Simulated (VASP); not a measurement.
Ga2SnO:

```
Ga Sn O
1.0
     3.69000    0.00000    0.00000
    -1.84500    3.19563    0.00000
     0.00000    0.00000    6.03000
Ga Sn O
2 1 1
Direct
  0.00000 0.00000 0.60000
  0.66667 0.33333 0.00000
  0.66667 0.33333 0.43000
  0.00000 0.00000 0.92000
```

```yaml
Program: VASP 6.6.1
Task: relaxation of cell and atoms
Functional: PBE
Potentials_or_basis: VASP PAW PBE potentials, release 64 (Ga_d, Sn_d, O)
Cutoff: 600 eV
k_mesh: 4 × 4 × 3
Occupations: gaussian, width 0.15 eV
Spin: no spin polarisation
```

At the start: pressure 19.1 GPa; volume 17.78 Å³/atom.

**Question.** Where does the relaxation end?

**Answer.** Over 22 steps the energy falls by 380.8 meV/atom and the volume is 20.57 Å³/atom (+15.7 %); space group P3m1 (No. 156, to 0.1 Å) before and after.

Step by step:
| step | energy change (eV) | largest force (eV/Å) | pressure (GPa) | volume (Å³) |
| --- | --- | --- | --- | --- |
| 1 | 0.0000 | 2.8445 | 19.11 | 71.11 |
| 2 | -1.0188 | 0.9009 | -3.58 | 95.22 |
| 3 | -1.1008 | 0.9963 | -0.59 | 88.49 |
| 4 | -1.1985 | 0.5929 | -0.43 | 88.50 |
| 5 | -1.2836 | 0.5816 | 0.48 | 88.45 |
| 6 | -0.9836 | 4.3706 | 4.13 | 88.10 |
| 7 | -1.2851 | 0.8837 | 0.93 | 88.43 |
| 8 | -1.3504 | 0.5734 | -0.11 | 89.14 |
| 9 | -1.3789 | 0.4351 | -1.03 | 89.80 |
| 10 | -1.3800 | 0.4579 | -1.21 | 89.94 |
| 11 | -1.4023 | 0.4650 | -0.98 | 88.77 |
| 12 | -1.4462 | 0.5095 | 0.00 | 85.29 |
| 13 | -1.4084 | 0.9310 | 3.62 | 78.53 |
| 14 | -1.4539 | 0.6217 | 0.82 | 83.29 |
| 15 | -1.4750 | 0.4484 | 0.66 | 82.92 |
| 16 | -1.5059 | 0.2478 | 0.30 | 81.81 |
| 17 | -1.5063 | 0.2225 | 0.26 | 81.66 |
| 18 | -1.5122 | 0.1784 | 0.08 | 81.90 |
| 19 | -1.5163 | 0.1810 | -0.22 | 82.28 |
| 20 | -1.5200 | 0.1106 | 0.04 | 82.00 |
| 21 | -1.5219 | 0.0540 | 0.37 | 81.66 |
| 22 | -1.5234 | 0.0123 | -0.11 | 82.27 |

Final structure:
```cif
data_structure
_symmetry_space_group_name_H-M 'P 1'
_symmetry_Int_Tables_number 1
_cell_length_a 3.6027
_cell_length_b 3.6027
_cell_length_c 7.3191
_cell_angle_alpha 90.000
_cell_angle_beta 90.000
_cell_angle_gamma 120.000
_cell_volume 82.27
loop_
_atom_site_label
_atom_site_type_symbol
_atom_site_fract_x
_atom_site_fract_y
_atom_site_fract_z
_atom_site_occupancy
Ga1 Ga 0.00000 0.00000 0.63956 1
Ga2 Ga 0.66667 0.33333 0.00354 1
Sn1 Sn 0.66667 0.33333 0.39450 1
O1 O 0.00000 0.00000 0.91240 1
```

Caveat: the k points lie up to 0.50 Å⁻¹ apart in the final cell, too coarse for converged energies and pressures of a metal; the volume moved by over 15 % at a fixed basis, so the end points are rough.

The PBE cell relaxation behind this (4 atoms in its input) took 8.2 min on one MPI rank of Intel Xeon (Emerald Rapids). The command was `mpirun -np 1 vasp_std > vasp.out`. The host was shared with other jobs, which can slow a run.
